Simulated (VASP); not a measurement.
# BaZnPF (P4/nmm) in VASP: a series of runs

The runs below take BaZnPF through single point, with r2SCAN.

Program: VASP 6.6.1. These are calculated values, not measurements. Logs are shortened: lines on timing, memory, paths and dates and some standing lists are left out, and cuts for length are marked.

## Step 1: The cell of the first run

The structure is tetragonal, space group P4/nmm (No. 129). The conventional cell has a = 4.183 Å, b = 4.183 Å, c = 9.587 Å, α = 90.00°, β = 90.00°, γ = 90.00°. Ba (site symmetry 4mm) has 4 F at 2.64 Å and 4 P at 3.45 Å within 3.5 Å. Within 3.3 Å of Zn (site symmetry -4m2) lie 4 P at 2.52 Å and 4 Zn at 2.96 Å. P (site symmetry 4mm) has 4 Zn at 2.52 Å within 3.3 Å. F (site symmetry -4m2) has 4 Ba at 2.64 Å and 4 F at 2.96 Å within 3.5 Å.

## Step 2: Single point, r2SCAN (20.97 Å³/atom)

Contents of POSCAR:

```
BaZnPF
1.0
    4.1832784105      0.0000000000      0.0000000000
    0.0000000000      4.1832784105      0.0000000000
    0.0000000000      0.0000000000      9.5873705668
Ba Zn P F
2 2 2 2
Direct
    0.5000000000      0.0000000000      0.3311857407
    0.0000000000      0.5000000000      0.6688142593
    0.5000000000      0.5000000000      0.0000000000
    0.0000000000      0.0000000000      0.0000000000
    0.0000000000      0.5000000000      0.1468826657
    0.5000000000      0.0000000000      0.8531173343
    0.5000000000      0.5000000000      0.5000000000
    0.0000000000      0.0000000000      0.5000000000
```

Contents of INCAR.step1:

```
ALGO = Normal ; EDIFF = 1E-4
ENCUT = 520 ; GGA = PE
ISMEAR = 0 ; LASPH = True
LCHARG = False ; LREAL = False
LWAVE = True ; NBANDS = 44
NELM = 60 ; PREC = Accurate
SIGMA = 0.01
```

Contents of INCAR.step2:

```
ALGO = Normal ; EDIFF = 1E-7
ENCUT = 520 ; ISIF = 2
ISMEAR = 0 ; ISTART = 1
LASPH = True ; LCHARG = True
LELF = True ; LMIXTAU = True
LREAL = False ; LVHAR = True
LWAVE = False ; METAGGA = R2SCAN
NBANDS = 44 ; NELM = 60
PREC = Accurate ; SIGMA = 0.01
```

Contents of KPOINTS:

```
k-points
0
Gamma
  6 6 2
```

Potentials or basis: VASP PAW PBE potentials, release 64 (Ba_sv, Zn, P, F).

Launch:

```bash
cat potpaw_PBE.64/Ba_sv/POTCAR potpaw_PBE.64/Zn/POTCAR potpaw_PBE.64/P/POTCAR potpaw_PBE.64/F/POTCAR > POTCAR
cp INCAR.step1 INCAR
mpirun -np 1 vasp_std > vasp.out
cp INCAR.step2 INCAR
mpirun -np 1 vasp_std > vasp.out
```

OUTCAR:

```text
EDIFF = 1E-7
   ENCUT = 520
   ISIF = 2
   ISMEAR = 0
   ISTART = 1
   LASPH = True
   LREAL = False
   METAGGA = R2SCAN
   NELM = 60
   PREC = Accurate

 ion  position               nearest neighbor table
   1  0.500  0.000  0.331-   7 2.64   8 2.64   7 2.64   8 2.64   5 3.45   5 3.45   5 3.45   5 3.45
                             4 3.80   3 3.80   4 3.80   3 3.80   2 4.38   2 4.38   2 4.38   2 4.38
   2  0.000  0.500  0.669-   7 2.64   8 2.64   8 2.64   7 2.64   6 3.45   6 3.45   6 3.45   6 3.45
                             3 3.80   4 3.80   4 3.80   3 3.80   1 4.38   1 4.38   1 4.38   1 4.38
   3  0.500  0.500  0.000-   5 2.52   6 2.52   6 2.52   5 2.52   4 2.96   4 2.96   4 2.96   4 2.96
                             2 3.80   1 3.80   2 3.80   1 3.80
   4  0.000  0.000  0.000-   5 2.52   6 2.52   5 2.52   6 2.52   3 2.96   3 2.96   3 2.96   3 2.96
                             1 3.80   2 3.80   2 3.80   1 3.80
   5  0.000  0.500  0.147-   3 2.52   4 2.52   4 2.52   3 2.52   1 3.45   1 3.45   1 3.45   1 3.45

   6  0.500  0.000  0.853-   3 2.52   4 2.52   3 2.52   4 2.52   2 3.45   2 3.45   2 3.45   2 3.45

   7  0.500  0.500  0.500-   1 2.64   2 2.64   1 2.64   2 2.64
   8  0.000  0.000  0.500-   1 2.64   2 2.64   2 2.64   1 2.64

  LATTYP: Found a simple tetragonal cell.
 ALAT       =     4.1832784105
 C/A-ratio  =     2.2918318185

  Lattice vectors:

 A1 = (   4.1832784105,   0.0000000000,   0.0000000000)
 A2 = (   0.0000000000,   4.1832784105,   0.0000000000)
 A3 = (   0.0000000000,   0.0000000000,   9.5873705668)

Analysis of symmetry for initial positions (statically):
=====================================================================
 Subroutine PRICEL returns:
 Original cell was already a primitive cell.

 Routine SETGRP: Setting up the symmetry group for a
 simple tetragonal supercell.

 Subroutine GETGRP returns: Found 16 space group operations
 (whereof  8 operations were pure point group operations)
 out of a pool of 16 trial point group operations.

The static configuration has the point symmetry D_2d.
 The point group associated with its full space group is D_4h.

Analysis of symmetry for dynamics (positions and initial velocities):
=====================================================================
 Subroutine PRICEL returns:
 Original cell was already a primitive cell.

 Routine SETGRP: Setting up the symmetry group for a
 simple tetragonal supercell.

 Subroutine GETGRP returns: Found 16 space group operations
 (whereof  8 operations were pure point group operations)
 out of a pool of 16 trial point group operations.

The dynamic configuration has the point symmetry D_2d.
 The point group associated with its full space group is D_4h.

 Subroutine INISYM returns: Found 16 space group operations
 (whereof  8 operations are pure point group operations),
 and found     1 'primitive' translations

----------------------------------------------------------------------------------------

                                     Primitive cell

  volume of cell :     167.7772

  direct lattice vectors                    reciprocal lattice vectors
     4.183278410  0.000000000  0.000000000     0.239046963  0.000000000  0.000000000
     0.000000000  4.183278410  0.000000000     0.000000000  0.239046963  0.000000000
     0.000000000  0.000000000  9.587370567     0.000000000  0.000000000  0.104303885

  length of vectors
     4.183278410  4.183278410  9.587370567     0.239046963  0.239046963  0.104303885

  position of ions in fractional coordinates (direct lattice)
     0.500000000  0.000000000  0.331185741
     0.000000000  0.500000000  0.668814259
     0.500000000  0.500000000  0.000000000
     0.000000000  0.000000000  0.000000000
     0.000000000  0.500000000  0.146882666
     0.500000000  0.000000000  0.853117334
     0.500000000  0.500000000  0.500000000
     0.000000000  0.000000000  0.500000000

  ion indices of the primitive-cell ions
   primitive index   ion index
                 1           1
                 2           2
                 3           3
                 4           4
                 5           5
                 6           6
                 7           7
                 8           8

----------------------------------------------------------------------------------------

 KPOINTS: k-points

Automatic generation of k-mesh.
 Grid dimensions read from file:
 generate k-points for:    6    6    2

 Generating k-lattice:

  Cartesian coordinates                     Fractional coordinates (reciprocal lattice)
     0.039841161  0.000000000  0.000000000     0.166666667  0.000000000  0.000000000
     0.000000000  0.039841161  0.000000000     0.000000000  0.166666667  0.000000000
     0.000000000  0.000000000  0.052151943     0.000000000  0.000000000  0.500000000

  Length of vectors
     0.039841161  0.039841161  0.052151943

  Shift w.r.t. Gamma in fractional coordinates (k-lattice)
     0.000000000  0.000000000  0.000000000

 Subroutine IBZKPT returns following result:
 ===========================================

 Found     20 irreducible k-points:

 Following reciprocal coordinates:
            Coordinates               Weight
  0.000000  0.000000  0.000000      1.000000
  0.166667  0.000000  0.000000      4.000000
  0.333333  0.000000  0.000000      4.000000
  0.500000  0.000000  0.000000      2.000000
  0.166667  0.166667  0.000000      4.000000
  0.333333  0.166667  0.000000      8.000000
[... 12 lines left out ...]
  0.500000  0.333333  0.500000      4.000000
  0.500000  0.500000  0.500000      1.000000
   k-points           NKPTS =     20   k-points in BZ     NKDIM =     20   number of bands    NBANDS=     44
   number of dos      NEDOS =    301   number of ions     NIONS =      8
   total plane-waves  NPLWV =  73728
   dimension x,y,z NGX =    32 NGY =   32 NGZ =   72
   dimension x,y,z NGXF=    64 NGYF=   64 NGZF=  144
   ions per type =               2   2   2   2
   NGX,Y,Z   is equivalent  to a cutoff of  12.72, 12.72, 12.48 a.u.
   NGXF,Y,Z  is equivalent  to a cutoff of  25.43, 25.43, 24.97 a.u.
 SYSTEM =  unknown system
   PREC   = accura    normal or accurate (medium, high low for compatibility)
   ISTART =      1    job   : 0-new  1-cont  2-samecut
   ICHARG =      0    charge: 1-file 2-atom 10-const
   ISPIN  =      1    spin polarized calculation?
   LNONCOLLINEAR =      F non collinear calculations
   LSORBIT =      F    spin-orbit coupling
   LASPH  =      T    aspherical Exc in radial PAW
   ENCUT  =  520.0 eV  38.22 Ry    6.18 a.u.   7.78  7.78 17.83*2*pi/ulx,y,z
   NELM   =     60;   NELMIN=  2; NELMDL=  0     # of ELM steps
   EDIFF  = 0.1E-06   stopping-criterion for ELM
   LREAL  =      F    real-space projection
   EDIFFG = 0.1E-05   stopping-criterion for IOM
   NSW    =      0    number of steps for IOM
   IBRION =     -1    ionic relax: 0-MD 1-quasi-New 2-CG
   NFREE  =      0    steps in history (QN), initial steepest desc. (CG)
   ISIF   =      2    stress and relaxation
   ISYM   =      2    0-nonsym 1-usesym 2-fastsym
   POTIM  = 0.5000    time-step for ionic-motion
   TEBEG  =    0.0;   TEEND  =   0.0 temperature during run
   PSTRESS=    0.0 pullay stress
   NELECT =      68.0000    total number of electrons
   NUPDOWN=      -1.0000    fix difference up-down
   EMIN   =  10.00;   EMAX   =-10.00  energy-range for DOS
   EFERMI =   0.00;   METHOD = LEGACY
   ISMEAR =     0;   SIGMA  =   0.01  broadening in eV -4-tet -1-fermi 0-gaus
   EFERMI_NEDOS =   21; number of points for ismear=-14 and -15
   IALGO  =     38    algorithm
   IMIX   =      4    mixing-type and parameters
     AMIX     =   0.40;   BMIX     =  1.00
     AMIX_MAG =   1.60;   BMIX_MAG =  1.00
  volume/ion in A,a.u.               =      20.97       141.53
  Fermi-wavevector in a.u.,A,eV,Ry     =   1.211528  2.289456 19.970632  1.467800
  Thomas-Fermi vector in A             =   2.347041
   LORBIT       =      0    0 simple, 1 ext, 2 COOP (PROOUT), +10 PAW based schemes
   METAGGA = R2SCAN    functional components
   LHFCALC =     F    Hartree Fock is set to
   AEXX    =    0.0000 exact exchange contribution
   IVDW    =     0    specifies the selected vdW correction
   LEPSILON=     F    determine dielectric tensor
   LRPA    =     F    only Hartree local field effects (RPA)
 non-spin polarized calculation
 Gauss-broadening in eV      SIGMA  =   0.01
  energy-cutoff  :      520.00
  volume of cell :      167.78
 maximum number of plane-waves:      4540
 NGX is ok and might be reduce to    32

 number of electron      68.0000001 magnetization

 Free energy of the ion-electron system (eV)
  ---------------------------------------------------
  ext. energy  EPLUGINS =         0.00000000
  ---------------------------------------------------
  free energy    TOTEN  =      -111.41801642 eV

  energy without entropy =     -111.41801642  energy(sigma->0) =     -111.41801642

 E-fermi :   2.9857     XC(G=0): -10.1593

 val. band max:        2.9194917232   @ k =   0.0000   0.0000   0.0000
 cond. band min:       3.6581173388   @ k =   0.0000   0.0000   0.0000
 fundamental gap:      0.7386256156
 Fermi energy:         2.9856514389

 k-point     1 :       0.0000    0.0000    0.0000
  band No.  band energies     occupation
      1     -25.4211      2.00000
      2     -25.2120      2.00000
      3     -21.9364      2.00000
      4     -21.8454      2.00000
      5     -10.1057      2.00000
      6     -10.0678      2.00000
[... 36 lines left out ...]
     43       8.5634      0.00000
     44       8.6499      0.00000

 k-point     2 :       0.1667    0.0000    0.0000
  band No.  band energies     occupation
      1     -25.3893      2.00000
      2     -25.2066      2.00000
      3     -21.9488      2.00000
      4     -21.8723      2.00000
      5     -10.2097      2.00000
      6     -10.1669      2.00000
[... 838 lines left out ...]
 k-point    20 :       0.5000    0.5000    0.5000
  band No.  band energies     occupation
      1     -25.1623      2.00000
      2     -25.1623      2.00000
      3     -22.0515      2.00000
      4     -22.0515      2.00000
      5     -10.3461      2.00000
      6     -10.3461      2.00000
[... 36 lines left out ...]
     43      10.6355      0.00000
     44      10.6357      0.00000

------------------------ aborting loop because EDIFF is reached ----------------------------------------

  FORCE on cell =-STRESS in cart. coord.  units (eV):
  Direction    XX          YY          ZZ          XY          YZ          ZX
  --------------------------------------------------------------------------------------
  -------------------------------------------------------------------------------------
  Total       -1.3629974     -1.3629974     -1.2320167      0.0000000      0.0000000      0.0000000
  in kB      -13.0158506    -13.0158506    -11.7650595      0.0000000      0.0000000      0.0000000
  external PRESSURE =     -12.5989203 kB  Pullay stress =       0.0000000 kB

 VOLUME and BASIS-vectors are now :
 -----------------------------------------------------------------------------
  energy-cutoff  :      520.00
  volume of cell :      167.78
      direct lattice vectors                 reciprocal lattice vectors
     4.183278410  0.000000000  0.000000000     0.239046963  0.000000000  0.000000000
     0.000000000  4.183278410  0.000000000     0.000000000  0.239046963  0.000000000
     0.000000000  0.000000000  9.587370567     0.000000000  0.000000000  0.104303885

 POSITION                                       TOTAL-FORCE (eV/Angst)
 -----------------------------------------------------------------------------------
      2.09164      0.00000      3.17520        -0.000000      0.000000      0.021525
      0.00000      2.09164      6.41217        -0.000000     -0.000000     -0.021525
      2.09164      2.09164      0.00000        -0.000000     -0.000000     -0.000000
      0.00000      0.00000      0.00000        -0.000000      0.000000     -0.000000
      0.00000      2.09164      1.40822        -0.000000      0.000000     -0.177780
      2.09164      0.00000      8.17915         0.000000     -0.000000      0.177780
      2.09164      2.09164      4.79369         0.000000     -0.000000     -0.000000
      0.00000      0.00000      4.79369        -0.000000      0.000000     -0.000000
 -----------------------------------------------------------------------------------
    total drift:                                0.000000     -0.000000     -0.000000

  FREE ENERGIE OF THE ION-ELECTRON SYSTEM (eV)
  ---------------------------------------------------
  free  energy   TOTEN  =      -111.4180164197 eV

  energy  without entropy=     -111.4180164197  energy(sigma->0) =     -111.41801642
```

It took 4.9 min on 1 thread of Intel Xeon 6975P-C (Granite Rapids), shared host; peak memory 0.37 GiB.

Results:

```
Free energy            : -111.4180 eV
Pressure               : -1.3 GPa
Largest force          : 0.178 eV/Å
Band gap on the k mesh : 0.74 eV
```

Forces in eV/Å, atoms in the order of the input:
```
Ba   0.000  0.000  0.022
Ba   0.000  0.000 -0.022
Zn   0.000  0.000  0.000
Zn   0.000  0.000  0.000
P    0.000  0.000 -0.178
P    0.000  0.000  0.178
F    0.000  0.000  0.000
F    0.000  0.000  0.000
```

Levels at points of the mesh, in eV from the valence-band top:
```
           k point  band 30  band 31  band 32  band 33  band 34  band 35  band 36  band 37  band 38  band 39
(0.00, 0.00, 0.00)    -2.23    -2.23    -0.53     0.00     0.00     0.74     1.89     2.73     2.84     3.99
(0.50, 0.00, 0.00)    -4.41    -0.98    -0.98    -0.92    -0.92     2.37     2.37     3.35     3.35     4.24
(0.50, 0.50, 0.00)    -4.59    -2.46    -2.46    -2.37    -2.37     2.85     2.85     3.51     3.51     5.68
(0.00, 0.00, 0.50)    -2.23    -2.23    -0.76     0.00     0.00     0.85     2.05     2.23     3.39     3.99
(0.50, 0.00, 0.50)    -4.35    -0.97    -0.97    -0.91    -0.91     2.47     2.47     3.31     3.31     4.16
(0.50, 0.50, 0.50)    -4.50    -2.41    -2.41    -2.41    -2.41     3.01     3.01     3.60     3.60     5.04
```

Caveat: semilocal functionals underestimate gaps, and a narrow one can read as zero; the PAW data sets were made with another functional, which shifts forces and pressure a little; spin-orbit coupling is left out, which moves the levels of the heavy elements. r2SCAN opens gaps a little over a GGA but as a rule still falls short of measured ones.

(Part 1 of 2 ends here.)
